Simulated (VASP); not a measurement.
Set up this calculation in VASP 6.6.1, as the native input.

* Task: electric field gradients
* Functional: PBE
* Potentials or basis: VASP PAW PBE potentials, release 64 (Pd)
* Cutoff: 400 eV
* k mesh: 19 × 19 × 19
* Occupations: fermi-dirac, width 0.08 eV
* Spin: no spin polarisation
* Dipole correction: no
* Further INCAR settings: ALGO = Normal; EDIFF = 1e-08; NBANDS = 11

The structure of Pd lies in POSCAR:

```
Pd
1.0
    0.0000000000      1.9726448742      1.9726448742
    1.9726448742      0.0000000000      1.9726448742
    1.9726448742      1.9726448742      0.0000000000
Pd
1
Direct
    0.0000000000      0.0000000000      0.0000000000
```

One way to write it, as run:

INCAR

```
ALGO = Normal
EDIFF = 1E-8
ENCUT = 400
GGA = PE
GGA_COMPAT = False
ISIF = 2
ISMEAR = -1
LASPH = True
LCHARG = False
LEFG = True
LREAL = False
LWAVE = False
NBANDS = 11
NELM = 120
PREC = Accurate
SIGMA = 0.08
```

KPOINTS

```
k-points
0
Gamma
  19 19 19
```

Potentials or basis: VASP PAW PBE potentials, release 64 (Pd).

Launch:

```sh
$ cat potpaw_PBE.64/Pd/POTCAR > POTCAR
$ mpirun -np 1 vasp_std > vasp.out
```

It gave:

- Pressure: -0.7 GPa
- Band gap on the k mesh: zero (bands 5 and 6 overlap by 1.47 eV)
- Largest electric field gradient by atom: under 0.05 V/Å² on every atom

It took 39 s on 1 thread of Intel Xeon 8481C, on a shared host, peak memory 0.13 GiB.
